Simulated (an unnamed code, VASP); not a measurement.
# One calculation of ScSn3Se, two programs

Contents of INCAR:

```
PREC = Accurate ; ENCUT = 600
EDIFF = 1E-7 ; ISMEAR = 0
SIGMA = 0.1 ; LREAL = False
LASPH = True ; NELM = 60
ALGO = Normal ; ISIF = 3
LWAVE = False ; LCHARG = False
GGA = PE ; IBRION = 2
NSW = 100 ; EDIFFG = -0.01
```

Contents of KPOINTS:

```
Automatic mesh
0
Gamma
  8 8 8
```

File POSCAR:

```
ScSn3Se
1.0
    5.5467907374      0.0000000000      0.0000000000
    0.0000000000      5.5467907374      0.0000000000
    0.0000000000      0.0000000000      5.5467907374
Sc Sn Se
1 3 1
Direct
    0.5000000000      0.5000000000      0.5000000000
    0.0000000000      0.5000000000      0.5000000000
    0.5000000000      0.0000000000      0.5000000000
    0.5000000000      0.5000000000      0.0000000000
    0.0000000000      0.0000000000      0.0000000000
```

Input for the unnamed code:

```yaml
crystal:
  lattice:
    - [5.5467907374, 0.0, 0.0]
    - [0.0, 5.5467907374, 0.0]
    - [0.0, 0.0, 5.5467907374]
  atoms:
    - { symbol: Sc, position: [0.5, 0.5, 0.5] }
    - { symbol: Sn, position: [0.0, 0.5, 0.5] }
    - { symbol: Sn, position: [0.5, 0.0, 0.5] }
    - { symbol: Sn, position: [0.5, 0.5, 0.0] }
    - { symbol: Se, position: [0.0, 0.0, 0.0] }
basis:
  ecutwfc: 420
kpoints:
  mp_grid: { grid: [8, 8, 8] }
hamiltonian:
  xc: pbe
scf:
  occupations: { method: gaussian, width: 0.1 }
output:
  forces: true
  stress: true
  eigenvalues: true
  write_density: true
  write_potential: true
  elf: true
  volumetric_format: npy
relax:
  adjacent_minimum: "off"
  f_tol: 0.01
  max_steps: 80
  cell: { stress_tol: 0.05 }
```

Alike in both runs: task relaxation of cell and atoms; functional PBE; k mesh 8 × 8 × 8; occupations gaussian, width 0.1 eV; no spin polarisation.

|  | VASP | unnamed code |
| --- | --- | --- |
| version | VASP 6.6.1 | unnamed code |
| potentials or method | VASP PAW PBE potentials, release 64 (Sc_sv, Sn_d, Se) | scalar-relativistic, plane waves, PAW |
| plane-wave cutoff (eV) | 600 | 420 |
| valence electrons in the cell | 59 | 69 |

```csv
,VASP,unnamed code,unnamed code less VASP
"gap on the k mesh at the Fermi level, each at its own relaxed structure (eV)",none,none,-
relaxed volume (Å³/atom),34.44,34.44,-0.005
relaxed length of the cell vector where the two differ most in proportion (Å),5.564,5.563,-0.0003
```

A gap of «none» marks a metal or a gap that the smearing closes. VASP's potentials hold 59 valence electrons a cell and the unnamed code's 69, so a difference there can come from the potentials and not from the codes.

How long it took:

- unnamed code: 86 s of wall time on 1 thread of an AMD EPYC 7R43 (Zen 3), started by `dft run input.yaml --threads 1 --pin off --max-ram 2560MiB --backend cpu --events-out ev --progress --plain --runs-dir out`.

Each run was timed once on a host shared with other jobs, which can slow it. The unnamed code's time covers its whole relaxation, of 4 steps. The unnamed code was a development build.
